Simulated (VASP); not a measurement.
Wanted: the native input for a VASP 6.6.1 run.

| Item | Value |
| --- | --- |
| Task | single point |
| Functional | PBEsol |
| Potentials or basis | VASP PAW PBE potentials, release 64 (Fe, Al, As) |
| Cutoff | 600 eV |
| k mesh | 3 × 3 × 3 |
| Occupations | gaussian, width 0.05 eV |
| Spin | collinear spin, ferromagnetic start |
| Starting moments | [5.0, 0.0, 0.0, 0.0, 0.0, 0.0, 0.0, 0.0, 0.0, 0.0, 0.0, 0.0, 0.0, 0.0, 0.0, 0.0] μB |
| Hubbard terms | Fe d U = 4.0 eV |
| Dipole correction | no |
| Further INCAR settings | ALGO = Normal; EDIFF = 1e-06; NBANDS = 52 |

The structure of Al7FeAs8 lies in POSCAR:

```
Al7FeAs8
1.0
    0.0000000000      5.6608000000      5.6608000000
    5.6608000000      0.0000000000      5.6608000000
    5.6608000000      5.6608000000      0.0000000000
Fe Al As
1 7 8
Direct
    0.0000000000      0.0000000000      0.0000000000
    0.0000138032      0.0000138032      0.4999861968
    0.0000138032      0.4999861968      0.0000138032
    0.0000138032      0.4999861968      0.4999861968
    0.4999861968      0.0000138032      0.0000138032
    0.4999861968      0.0000138032      0.4999861968
    0.4999861968      0.4999861968      0.0000138032
    0.5000000000      0.5000000000      0.5000000000
    0.1245877194      0.1245877194      0.1245877194
    0.1245877194      0.1245877194      0.6262368417
    0.1245877194      0.6262368417      0.1245877194
    0.1249956259      0.6250014580      0.6250014580
    0.6262368417      0.1245877194      0.1245877194
    0.6250014580      0.1249956259      0.6250014580
    0.6250014580      0.6250014580      0.1249956259
    0.6250014580      0.6250014580      0.6250014580
```

The input as run:

INCAR

```
  PREC = Accurate
  ENCUT = 600
  EDIFF = 1E-6
  ISMEAR = 0
  SIGMA = 0.05
  LREAL = False
  LASPH = True
  NELM = 200
  ALGO = Normal
  ISIF = 2
  LWAVE = False
  LCHARG = False
  ISPIN = 2
  MAGMOM = 5 0 0 0 0 0 0 0 0 0 0 0 0 0 0 0
  LORBIT = 11
  LMAXMIX = 4
  LDAU = True
  LDAUTYPE = 2
  LDAUL = 2 -1 -1
  LDAUU = 4 0 0
  LDAUJ = 0 0 0
  LDAUPRINT = 1
  GGA = PS
  NBANDS = 52
  GGA_COMPAT = False
```

KPOINTS

```
Automatic mesh
0
Gamma
  3 3 3
```

Potentials or basis: VASP PAW PBE potentials, release 64 (Fe, Al, As).

Run with:

```bash
$ cat potpaw_PBE.64/Fe/POTCAR potpaw_PBE.64/Al/POTCAR potpaw_PBE.64/As/POTCAR > POTCAR
$ mpirun -np 1 vasp_std > vasp.out
```

Results of the run:

```json
{
 "Pressure": "0.7 GPa",
 "Largest force": "0.062 eV/Å",
 "Band gap on the k mesh": "0.11 eV (least direct gap 0.37 eV)",
 "Net moment": "4.97 μB per cell",
 "Site moments": "Fe +3.80; Al +0.01, +0.00 (each value once); As +0.09, +0.00 (each value once) μB",
 "Valence electrons inside the program's atomic spheres": "Fe 6.80; Al 0.77; As 2.89, 2.90 (each value once)"
}
```

Caveat: the PAW data sets were made with another functional, which shifts forces and pressure a little; an odd mesh through Γ misses points on the zone boundary, where band edges can lie; a cell with one magnetic atom can't hold antiferromagnetic order, which such compounds often take; the U is typed as a test and isn't derived for this compound.

Run time: 7.5 min on 1 thread of Intel Xeon 8481C (shared host), peak memory 0.83 GiB.
